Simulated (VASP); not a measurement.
# Al3Cl in VASP: a series of runs, part 2 of 2

VASP 6.6.1.

**3. Single point, PBE**

INCAR

```
SYSTEM = Al3Cl
ALGO = Normal
EDIFF = 1E-6
ENCUT = 500
GGA = PE
GGA_COMPAT = .False.
ISIF = 2
ISMEAR = 0
LASPH = .True.
LCHARG = .False.
LREAL = .False.
LWAVE = .False.
NBANDS = 26
NELM = 120
PREC = Accurate
SIGMA = 0.2
```

KPOINTS

```
k-points
0
Gamma
  3 3 3
  0 0 0
```

POSCAR

```
Al3Cl
1.0
    7.0393421448      0.0000000000      0.0000000000
    0.0000000000      7.0393421448      0.0000000000
    0.0000000000      0.0000000000      5.5935299693
Al Cl
6 2
Direct
    0.3094518383      0.0000000000      0.0000000000
    0.6905481617      0.0000000000      0.0000000000
    0.0000000000      0.6905481617      0.0000000000
    0.0000000000      0.3094518383      0.0000000000
    0.5000000000      0.0000000000      0.5000000000
    0.0000000000      0.5000000000      0.5000000000
    0.0000000000      0.0000000000      0.2576539942
    0.0000000000      0.0000000000      0.7423460058
```

Potentials or basis: VASP PAW PBE potentials, release 64 (Al, Cl).

Launch:

```sh
> cat potpaw_PBE.64/Al/POTCAR potpaw_PBE.64/Cl/POTCAR > POTCAR
> mpirun -np 1 vasp_std > vasp.out
```

OUTCAR:

```text
SYSTEM = Al3Cl
   EDIFF = 1E-6
   ENCUT = 500
   GGA = PE
   ISIF = 2
   ISMEAR = 0
   LASPH = .True.
   LREAL = .False.
   NELM = 120
   PREC = Accurate

 ion  position               nearest neighbor table
   1  0.309  0.000  0.000-   7 2.61   8 2.61   2 2.68   3 3.08   4 3.08   5 3.10   5 3.10
   2  0.691  0.000  0.000-   7 2.61   8 2.61   1 2.68   3 3.08   4 3.08   5 3.10   5 3.10
   3  0.000  0.691  0.000-   7 2.61   8 2.61   4 2.68   2 3.08   1 3.08   6 3.10   6 3.10
   4  0.000  0.309  0.000-   7 2.61   8 2.61   3 2.68   2 3.08   1 3.08   6 3.10   6 3.10
   5  0.500  0.000  0.500-   1 3.10   2 3.10   1 3.10   2 3.10
   6  0.000  0.500  0.500-   3 3.10   4 3.10   3 3.10   4 3.10
   7  0.000  0.000  0.258-   1 2.61   2 2.61   3 2.61   4 2.61
   8  0.000  0.000  0.742-   1 2.61   2 2.61   3 2.61   4 2.61

  LATTYP: Found a simple tetragonal cell.
 ALAT       =     7.0393421448
 C/A-ratio  =     0.7946097596

  Lattice vectors:

 A1 = (   7.0393421448,   0.0000000000,   0.0000000000)
 A2 = (   0.0000000000,   7.0393421448,   0.0000000000)
 A3 = (   0.0000000000,   0.0000000000,   5.5935299693)

Analysis of symmetry for initial positions (statically):
[... 175 lines left out ...]
  band No.  band energies     occupation
      1     -15.5729      2.00000
      2     -14.1113      2.00000
      3      -5.9868      2.00000
      4      -5.1552      2.00000
      5      -5.1552      2.00000
      6      -4.4243      2.00000
[... 163 lines left out ...]
     25       5.5029      0.00000
     26       6.5556      0.00000

------------------------ aborting loop because EDIFF is reached ----------------------------------------

  FORCE on cell =-STRESS in cart. coord.  units (eV):
  Direction    XX          YY          ZZ          XY          YZ          ZX
  --------------------------------------------------------------------------------------
  -------------------------------------------------------------------------------------
  Total        0.4022286      0.4022286      0.4030822      0.0000000      0.0000000      0.0000000
  in kB        2.3250560      2.3250560      2.3299903      0.0000000      0.0000000      0.0000000
  external PRESSURE =       2.3267008 kB  Pullay stress =       0.0000000 kB

 VOLUME and BASIS-vectors are now :
 -----------------------------------------------------------------------------
  energy-cutoff  :      500.00
  volume of cell :      277.17
      direct lattice vectors                 reciprocal lattice vectors
     7.039342145  0.000000000  0.000000000     0.142058729  0.000000000  0.000000000
     0.000000000  7.039342145  0.000000000     0.000000000  0.142058729  0.000000000
     0.000000000  0.000000000  5.593529969     0.000000000  0.000000000  0.178777982

 POSITION                                       TOTAL-FORCE (eV/Angst)
 -----------------------------------------------------------------------------------
      2.17834      0.00000      0.00000        -0.019547     -0.000000      0.000000
      4.86100      0.00000      0.00000         0.019547      0.000000     -0.000000
      0.00000      4.86100      0.00000        -0.000000      0.019547      0.000000
      0.00000      2.17834      0.00000         0.000000     -0.019547     -0.000000
      3.51967      0.00000      2.79676         0.000000      0.000000      0.000000
      0.00000      3.51967      2.79676         0.000000      0.000000      0.000000
      0.00000      0.00000      1.44120         0.000000      0.000000      0.024203
      0.00000      0.00000      4.15233        -0.000000      0.000000     -0.024203
 -----------------------------------------------------------------------------------
    total drift:                               -0.000000     -0.000000     -0.000000

  FREE ENERGIE OF THE ION-ELECTRON SYSTEM (eV)
  ---------------------------------------------------
  free  energy   TOTEN  =       -21.3713576905 eV

  energy  without entropy=      -21.2938254820  energy(sigma->0) =      -21.33259159
```

OSZICAR:

```text
N       E                     dE             d eps       ncg     rms          rms(c)
DAV:   1     0.121966930827E+03    0.12197E+03   -0.10742E+04   312   0.920E+02
DAV:   2    -0.212061569285E+01   -0.12409E+03   -0.11215E+03   422   0.140E+02
DAV:   3    -0.214391664967E+02   -0.19319E+02   -0.18305E+02   398   0.527E+01
DAV:   4    -0.220721833597E+02   -0.63302E+00   -0.63157E+00   392   0.115E+01
DAV:   5    -0.220887463921E+02   -0.16563E-01   -0.16562E-01   440   0.200E+00    0.125E+01
DAV:   6    -0.214773373762E+02    0.61141E+00   -0.76842E-01   348   0.363E+00    0.759E+00
DAV:   7    -0.213818854015E+02    0.95452E-01   -0.71575E-01   352   0.329E+00    0.135E+00
DAV:   8    -0.213684642920E+02    0.13421E-01   -0.10124E-01   344   0.146E+00    0.484E-01
DAV:   9    -0.213694356347E+02   -0.97134E-03   -0.15814E-02   350   0.592E-01    0.140E-01
DAV:  10    -0.213701374934E+02   -0.70186E-03   -0.12855E-03   370   0.144E-01    0.936E-02
DAV:  11    -0.213710027383E+02   -0.86524E-03   -0.88257E-04   344   0.111E-01    0.297E-02
DAV:  12    -0.213712209196E+02   -0.21818E-03   -0.17498E-04   350   0.536E-02    0.136E-02
DAV:  13    -0.213713419682E+02   -0.12105E-03   -0.16224E-04   324   0.388E-02    0.164E-02
DAV:  14    -0.213713487385E+02   -0.67703E-05   -0.79168E-06   376   0.134E-02    0.564E-03
DAV:  15    -0.213713574314E+02   -0.86929E-05   -0.15726E-05   324   0.127E-02    0.288E-03
DAV:  16    -0.213713576905E+02   -0.25911E-06   -0.56964E-07   280   0.313E-03
   1 F= -.21371358E+02 E0= -.21332592E+02  d E =-.775322E-01
```

stdout:

```text
POSCAR found type information on POSCAR AlCl
 POSCAR found :  2 types and       8 ions
 scaLAPACK will be used
 LDA part: xc-table for (Slater+PW92), standard interpolation
 POSCAR, INCAR and KPOINTS ok, starting setup
 FFT: planning ... GRIDC
 FFT: planning ... GRID_SOFT
 FFT: planning ... GRID
 WAVECAR not read
 entering main loop
```

Run time: 74 s. Hardware: 1 thread of Intel Xeon (Emerald Rapids), shared host; peak memory 0.33 GiB.

What came out:

| Quantity | Value |
| --- | --- |
| Free energy | -21.3714 eV |
| Pressure | 0.2 GPa |
| Largest force | 0.024 eV/Å |
| Band gap on the k mesh | zero (bands 16 and 17 overlap by 1.57 eV) |

Forces in eV/Å, atoms in the order of the input:
```
Al  -0.020  0.000  0.000
Al   0.020  0.000  0.000
Al   0.000  0.020  0.000
Al   0.000 -0.020  0.000
Al   0.000  0.000  0.000
Al   0.000  0.000  0.000
Cl   0.000  0.000  0.024
Cl   0.000  0.000 -0.024
```

Caveat: the k points lie up to 0.37 Å⁻¹ apart, too coarse for converged energies and pressures of a metal.
